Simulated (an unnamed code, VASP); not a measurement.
**Fe in VASP and in the unnamed code**

INCAR

```
SYSTEM = Fe
ALGO = Normal
EDIFF = 1E-6
ENCUT = 690
GGA = PE
GGA_COMPAT = .FALSE.
ISIF = 2
ISMEAR = -1
ISPIN = 2
LASPH = .TRUE.
LCHARG = .FALSE.
LMAXMIX = 4
LORBIT = 11
LREAL = .FALSE.
LWAVE = .FALSE.
MAGMOM = 2.25 2.25
NBANDS = 27
NELM = 200
NUPDOWN = 4.5
PREC = Accurate
SIGMA = 0.05
```

Contents of KPOINTS:

```
k-points
0
G
  10 10 6
  0 0 0
```

File POSCAR:

```
Fe
1.0
    2.4341575853      0.0000000000      0.0000000000
   -1.2170787927      2.1080423057      0.0000000000
    0.0000000000      0.0000000000      3.8419344700
Fe
2
Direct
    0.6666666667      0.3333333333      0.7500000000
    0.3333333333      0.6666666667      0.2500000000
```

Contents of input.yaml:

```yaml
crystal:
  lattice:
    - [2.4341575853, 0.0, 0.0]
    - [-1.2170787927, 2.1080423057, 0.0]
    - [0.0, 0.0, 3.84193447]
  atoms:
    - { symbol: Fe, position: [0.6666666667, 0.3333333333, 0.75], spin: 2.25 }
    - { symbol: Fe, position: [0.3333333333, 0.6666666667, 0.25], spin: 2.25 }
hamiltonian:
  xc: pbe
  pseudopotentials: { kind: paw }
magnetization:
  spin_polarized: true
  initial_magnetization: 4.5
  spin_locking: { lock_magnetization: hard }
kpoints:
  mp_grid: { grid: [10, 10, 6] }
scf:
  occupations: { method: fermi_dirac, width: 0.05 }
  lower_state_search: "off"
output:
  forces: true
  stress: true
  eigenvalues: true
```

Alike in both runs: task single point; functional PBE; k mesh 10 × 10 × 6; occupations fermi-dirac, width 0.05 eV; collinear spin; fixed moment 4.5 μB.

|  | VASP | unnamed code |
| --- | --- | --- |
| version | VASP 6.6.1 | unnamed code |
| potentials or method | VASP PAW PBE potentials, release 64 (Fe_sv) | unnamed-code PAW |
| plane-wave cutoff (eV) | 690 | 420 |
| valence electrons in the cell | 32 | 32 |

```csv
,VASP,unnamed code,unnamed code less VASP
net moment per atom (μB),2.25,2.25,0.000
size of the moment on the site where the two differ most (μB),2.19,2.23,+0.041
```

Site moments also hang on the region over which each program counts them. With one functional, cell and mesh, what is left measures potentials, basis and numerics.

How long it took:

- unnamed code: 2 s of wall time on 2 threads of an Arm Neoverse V2, started by `dft run input.yaml --threads 2 --pin off --max-ram 5632MiB --backend cpu --events-out ev --progress --plain --runs-dir out`.

Each run was timed once on a shared host, so it is rough. A run may also have computed things that aren't shown. The unnamed code was a development build.
